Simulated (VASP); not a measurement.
# Ga2SbN3 (Cc) in VASP: single point with PBE

Aim: the single point of Ga2SbN3 with PBE.

Everything below comes from runs of VASP 6.6.1. Logs are shortened: lines on timing, memory, paths and dates and some standing lists are left out, and cuts for length are marked.

## 1. The cell of the first run

It takes space group Cc (No. 9, monoclinic). The conventional cell has a = 5.761 Å, b = 11.010 Å, c = 5.606 Å, α = 90.00°, β = 111.03°, γ = 90.00°. Ga (site symmetry 1) has 4 N at 1.92 to 2.00 Å within 2.5 Å. Ga (site symmetry 1) has 4 N at 1.96 to 2.05 Å within 2.6 Å. Within 2.7 Å of Sb (site symmetry 1) lie 3 N at 2.05 to 2.25 Å. N (site symmetry 1) has 3 Ga at 1.98 to 1.99 Å and 1 Sb at 2.21 Å within 2.6 Å. N (site symmetry 1) has 2 Ga at 1.92 to 1.96 Å and 1 Sb at 2.05 Å within 2.5 Å. N (site symmetry 1) has 3 Ga at 2.00 to 2.05 Å and 1 Sb at 2.25 Å within 2.6 Å.

## 2. Single point, PBE

INCAR reads:

```
ALGO = Normal
EDIFF = 1E-6
ENCUT = 520
GGA = PE
ISIF = 2
ISMEAR = 0
LASPH = True
LCHARG = True
LELF = True
LREAL = False
LVHAR = True
LWAVE = False
NBANDS = 58
NELM = 100
PREC = Accurate
SIGMA = 0.02
```

KPOINTS reads:

```
k-points
0
Gamma
  6 6 6
```

POSCAR reads:

```
Ga2SbN3
1.0
    2.8806289403     -5.5051179542     -0.0018613163
    2.8806289403      5.5051179542     -0.0018613163
   -2.0080233000      0.0000000000      5.2342029382
Ga Sb N
4 2 6
Direct
    0.2359579370      0.7635305499      0.4962784960
    0.7635305499      0.2359579370      0.9962784960
    0.9191401964      0.0885229199      0.4967354549
    0.0885229199      0.9191401964      0.9967354549
    0.3963869202      0.5978187981      0.0146961364
    0.5978187981      0.3963869202      0.5146961364
    0.0884352942      0.6359472587      0.1186506013
    0.6359472587      0.0884352942      0.6186506013
    0.4896336461      0.2148888157      0.1314614893
    0.2148888157      0.4896336461      0.6314614893
    0.9878365867      0.8319010772      0.6171778222
    0.8319010772      0.9878365867      0.1171778222
```

Potentials or basis: VASP PAW PBE potentials, release 64 (Ga_d, Sb, N).

The run is started by

```bash
$ cat potpaw_PBE.64/Ga_d/POTCAR potpaw_PBE.64/Sb/POTCAR potpaw_PBE.64/N/POTCAR > POTCAR
$ mpirun -np 1 vasp_std > vasp.out
```

OUTCAR:

```text
EDIFF = 1E-6
   ENCUT = 520
   GGA = PE
   ISIF = 2
   ISMEAR = 0
   LASPH = True
   LREAL = False
   NELM = 100
   PREC = Accurate

 ion  position               nearest neighbor table
   1  0.236  0.764  0.496-  10 1.92   7 1.98   8 1.99  11 2.00   6 3.20   5 3.24   6 3.29
   2  0.764  0.236  0.996-   9 1.92   8 1.98   7 1.99  12 2.00   5 3.20   6 3.24   5 3.29
   3  0.919  0.089  0.497-  10 1.96   8 1.99  12 2.00  11 2.05   5 3.19   5 3.26
   4  0.089  0.919  0.997-   9 1.96   7 1.99  11 2.00  12 2.05   6 3.19   6 3.26
   5  0.396  0.598  0.015-  10 2.05   7 2.21  12 2.25   3 3.19   2 3.20   1 3.24   3 3.26   2 3.29
                             6 3.57   6 3.57
   6  0.598  0.396  0.515-   9 2.05   8 2.21  11 2.25   4 3.19   1 3.20   2 3.24   4 3.26   1 3.29
                             5 3.57   5 3.57
   7  0.088  0.636  0.119-   1 1.98   4 1.99   2 1.99   5 2.21
   8  0.636  0.088  0.619-   2 1.98   3 1.99   1 1.99   6 2.21
   9  0.490  0.215  0.131-   2 1.92   4 1.96   6 2.05
  10  0.215  0.490  0.631-   1 1.92   3 1.96   5 2.05
  11  0.988  0.832  0.617-   4 2.00   1 2.00   3 2.05   6 2.25
  12  0.832  0.988  0.117-   3 2.00   2 2.00   4 2.05   5 2.25

  LATTYP: Found a base centered monoclinic cell.
 ALAT       =     5.7612590833
 B/A-ratio  =     1.9110815447
 C/A-ratio  =     0.9730790848
 COS(beta)  =    -0.3587847474

  Lattice vectors:

 A1 = (   2.8806289403,  -5.5051179542,  -0.0018613163)
 A2 = (   2.8806289403,   5.5051179542,  -0.0018613163)
 A3 = (  -2.0080233000,   0.0000000000,   5.2342029382)

Analysis of symmetry for initial positions (statically):
=====================================================================
 Subroutine PRICEL returns:
 Original cell was already a primitive cell.

 Routine SETGRP: Setting up the symmetry group for a
 base centered monoclinic supercell.

 Subroutine GETGRP returns: Found  2 space group operations
 (whereof  1 operations were pure point group operations)
 out of a pool of  4 trial point group operations.

The static configuration has the point symmetry C_1 .
 The point group associated with its full space group is C_1h.

Analysis of symmetry for dynamics (positions and initial velocities):
=====================================================================
 Subroutine PRICEL returns:
 Original cell was already a primitive cell.

 Routine SETGRP: Setting up the symmetry group for a
 base centered monoclinic supercell.

[... 137 lines left out ...]
   NUPDOWN=      -1.0000    fix difference up-down
   EMIN   =  10.00;   EMAX   =-10.00  energy-range for DOS
   EFERMI =   0.00;   METHOD = LEGACY
   ISMEAR =     0;   SIGMA  =   0.02  broadening in eV -4-tet -1-fermi 0-gaus
   EFERMI_NEDOS =   21; number of points for ismear=-14 and -15
   IALGO  =     38    algorithm
   IMIX   =      4    mixing-type and parameters
     AMIX     =   0.40;   BMIX     =  1.00
     AMIX_MAG =   1.60;   BMIX_MAG =  1.00
  volume/ion in A,a.u.               =      13.83        93.33
  Fermi-wavevector in a.u.,A,eV,Ry     =   1.344813  2.541328 24.606428  1.808521
  Thomas-Fermi vector in A             =   2.472776
   LORBIT       =      0    0 simple, 1 ext, 2 COOP (PROOUT), +10 PAW based schemes
   GGA     = PE    functional components
   LHFCALC =     F    Hartree Fock is set to
   AEXX    =    0.0000 exact exchange contribution
   IVDW    =     0    specifies the selected vdW correction
   LEPSILON=     F    determine dielectric tensor
   LRPA    =     F    only Hartree local field effects (RPA)
 non-spin polarized calculation
 Gauss-broadening in eV      SIGMA  =   0.02
  energy-cutoff  :      520.00
  volume of cell :      165.97
 maximum number of plane-waves:      4487
 NGX is ok and might be reduce to    48

 number of electron      92.0000008 magnetization

 Free energy of the ion-electron system (eV)
  ---------------------------------------------------
  ext. energy  EPLUGINS =         0.00000000
  ---------------------------------------------------
  free energy    TOTEN  =       -69.18337503 eV

  energy without entropy =      -69.18337503  energy(sigma->0) =      -69.18337503

 E-fermi :   6.4637     XC(G=0): -10.9389

 val. band max:        6.3666423759   @ k =   0.5000   0.0000  -0.0000
 cond. band min:       7.3957676800   @ k =   0.5000   0.0000   0.5000
 fundamental gap:      1.0291253041
 Fermi energy:         6.4637133603

 k-point     1 :       0.0000    0.0000    0.0000
  band No.  band energies     occupation
      1     -10.0932      2.00000
      2      -9.2987      2.00000
      3      -9.0957      2.00000
      4      -9.0943      2.00000
      5      -8.9074      2.00000
      6      -8.8426      2.00000
[... 1453 lines left out ...]
     57      12.7852      0.00000
     58      13.2633      0.00000

 [... further k-points ...]

------------------------ aborting loop because EDIFF is reached ----------------------------------------

  FORCE on cell =-STRESS in cart. coord.  units (eV):
  Direction    XX          YY          ZZ          XY          YZ          ZX
  --------------------------------------------------------------------------------------
  -------------------------------------------------------------------------------------
  Total        0.0127025     -0.0236906      0.2347652      0.0000000      0.0000000     -0.0274679
  in kB        0.1226233     -0.2286969      2.2663003      0.0000000      0.0000000     -0.2651611
  external PRESSURE =       0.7200755 kB  Pullay stress =       0.0000000 kB

 VOLUME and BASIS-vectors are now :
 -----------------------------------------------------------------------------
  energy-cutoff  :      520.00
  volume of cell :      165.97
      direct lattice vectors                 reciprocal lattice vectors
     2.880628940 -5.505117954 -0.001861316     0.173616243 -0.090824575  0.066605263
     2.880628940  5.505117954 -0.001861316     0.173616243  0.090824575  0.066605263
    -2.008023300  0.000000000  5.234202938     0.000123478  0.000000000  0.191098427

 POSITION                                       TOTAL-FORCE (eV/Angst)
 -----------------------------------------------------------------------------------
      1.88262      2.90435      2.59576         0.003899     -0.007737     -0.001388
      0.87861     -2.90435      5.21286         0.003899      0.007737     -0.001388
      1.90525     -4.57265      2.59814        -0.003082     -0.002345      0.001908
      0.90124      4.57265      5.21524        -0.003082      0.002345      0.001908
      2.83443      1.10891      0.07507        -0.022708     -0.047990      0.082554
      1.83042     -1.10891      2.69217        -0.022708      0.047990      0.082554
      1.84842      3.01412      0.61969         0.007915     -0.002415     -0.008919
      0.84441     -3.01412      3.23679         0.007915      0.002415     -0.008919
      1.76549     -1.51250      0.68678         0.014556     -0.019490     -0.063930
      0.76148      1.51250      3.30389         0.014556      0.019490     -0.063930
      4.00268     -0.85844      3.22705        -0.000580     -0.011533     -0.010225
      5.00669      0.85844      0.60995        -0.000580      0.011533     -0.010225
 -----------------------------------------------------------------------------------
    total drift:                               -0.000423      0.000000      0.001370

  FREE ENERGIE OF THE ION-ELECTRON SYSTEM (eV)
  ---------------------------------------------------
  free  energy   TOTEN  =       -69.1833750309 eV

  energy  without entropy=      -69.1833750309  energy(sigma->0) =      -69.18337503
```

Run time: 18 min. Hardware: 1 thread of Intel Xeon (Emerald Rapids), shared host; peak memory 0.65 GiB.

Results:

```yaml
Free_energy: -69.1834 eV
Pressure: 0.1 GPa
Largest_force: 0.098 eV/Å
Band_gap_on_the_k_mesh: 1.03 eV (least direct gap 1.17 eV)
```

Forces in eV/Å, atoms in the order of the input:
```
Ga   0.004 -0.008 -0.001
Ga   0.004  0.008 -0.001
Ga  -0.003 -0.002  0.002
Ga  -0.003  0.002  0.002
Sb  -0.023 -0.048  0.083
Sb  -0.023  0.048  0.083
N    0.008 -0.002 -0.009
N    0.008  0.002 -0.009
N    0.015 -0.019 -0.064
N    0.015  0.019 -0.064
N   -0.001 -0.012 -0.010
N   -0.001  0.012 -0.010
```

Stress tensor (GPa, compression positive):
```
 0.01  0.00 -0.03
 0.00 -0.02  0.00
-0.03  0.00  0.23
```

Levels at points of the mesh, in eV from the valence-band top:
| k point | band 42 | band 43 | band 44 | band 45 | band 46 | band 47 | band 48 | band 49 | band 50 | band 51 |
| --- | --- | --- | --- | --- | --- | --- | --- | --- | --- | --- |
| (0.00, 0.00, 0.00) | -1.67 | -1.21 | -1.18 | -0.90 | -0.65 | 2.10 | 2.59 | 2.99 | 3.28 | 3.62 |
| (0.50, 0.00, 0.00) | -2.22 | -1.89 | -1.61 | -0.13 | 0.00 | 1.46 | 2.02 | 2.46 | 3.17 | 3.45 |
| (0.50, 0.50, 0.00) | -1.74 | -1.70 | -1.45 | -0.79 | -0.49 | 1.72 | 2.21 | 2.54 | 3.28 | 3.38 |
| (0.00, 0.00, 0.50) | -2.29 | -1.53 | -1.53 | -0.45 | -0.45 | 2.52 | 2.52 | 3.42 | 3.42 | 3.76 |
| (0.50, 0.00, 0.50) | -2.22 | -2.03 | -1.75 | -0.21 | -0.17 | 1.03 | 1.68 | 2.36 | 2.75 | 3.60 |
| (0.50, 0.50, 0.50) | -2.76 | -1.97 | -1.97 | -0.43 | -0.43 | 2.19 | 2.19 | 3.06 | 3.06 | 4.21 |

Caveat: spin-orbit coupling is left out, which moves the levels of the heavy elements.
